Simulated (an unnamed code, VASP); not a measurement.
**Two plane-wave programs on PtSeS3**

File INCAR:

```
SYSTEM = PtSeS3
  PREC = Accurate
  ENCUT = 600
  EDIFF = 1E-7
  ISMEAR = 0
  SIGMA = 0.1
  LREAL = .False.
  LASPH = .True.
  NELM = 60
  ALGO = Normal
  ISIF = 3
  LWAVE = .False.
  LCHARG = .False.
  GGA = PE
  IBRION = 2
  NSW = 90
  EDIFFG = -0.04
```

KPOINTS

```
Automatic mesh
0
Gamma
  3 3 3
  0 0 0
```

Contents of POSCAR:

```
PtSeS3
1.0
    3.5198139600      2.0321655400      2.8976497200
   -3.5198139600      2.0321655400      2.8976497200
    0.0000000000     -4.0643310700      2.8976497200
Pt Se S
1 1 3
Direct
    0.0000000000      0.0000000000      0.0000000000
    0.5000000000      0.5000000000      0.5000000000
    0.5000000000      0.0186002900      0.9813997100
    0.0186002900      0.9813997100      0.5000000000
    0.9813997100      0.5000000000      0.0186002900
```

Input for the unnamed code:

```yaml
crystal:
  lattice:
    - [3.51981396, 2.03216554, 2.89764972]
    - [-3.51981396, 2.03216554, 2.89764972]
    - [0.0, -4.06433107, 2.89764972]
  atoms:
    - { symbol: Pt, position: [0.0, 0.0, 0.0] }
    - { symbol: Se, position: [0.5, 0.5, 0.5] }
    - { symbol: S, position: [0.5, 0.01860029, 0.98139971] }
    - { symbol: S, position: [0.01860029, 0.98139971, 0.5] }
    - { symbol: S, position: [0.98139971, 0.5, 0.01860029] }
basis:
  ecutwfc: 420
kpoints:
  mp_grid: { grid: [3, 3, 3] }
hamiltonian:
  xc: pbe
scf:
  occupations: { method: gaussian, width: 0.1 }
  lower_state_search: "off"
output:
  forces: true
  stress: true
  eigenvalues: true
relax:
  adjacent_minimum: "off"
  f_tol: 0.04
  max_steps: 70
  cell: { stress_tol: 0.4 }
```

Change from the starting cell: species swapped into the CsPbCl3 type (R32, No. 155).

Alike in both runs: task relaxation of cell and atoms; functional PBE; k mesh 3 × 3 × 3; occupations gaussian, width 0.1 eV; no spin polarisation.

```csv
,VASP,unnamed code
version,VASP 6.6.1,unnamed code
potentials or method,"VASP PAW PBE potentials, release 64 (Pt, Se, S), cutoff 600 eV","scalar-relativistic, plane waves, PAW"
valence electrons in the cell,34,52
```

```csv
,VASP,unnamed code,unnamed code less VASP
"gap on the k mesh at the Fermi level, each at its own relaxed structure (eV)",none,none,-
relaxed volume (Å³/atom),20.66,20.62,-0.043
relaxed cell length with the largest relative difference (Å),4.791,4.785,-0.0060
```

A gap of «none» marks a metal or a gap that the smearing closes. VASP's potentials hold 34 valence electrons a cell and the unnamed code's 52, so a difference there can come from the potentials and not from the codes.

The k mesh is coarse, so the values compare programs but aren't converged. Spin-orbit coupling is off throughout. Noted on VASP's run: the volume moved by over 15 %.

Cost of the runs:

- unnamed code: 36 s of wall time on 1 thread of an Arm Neoverse V1, started by `dft run input.yaml --threads 1 --pin off --max-ram 2560MiB --backend cpu --events-out ev --progress --plain --runs-dir out`.

Each run was timed once on a shared host, so it is rough. The unnamed code's time covers its whole relaxation, of 11 steps. The unnamed code was a development build.
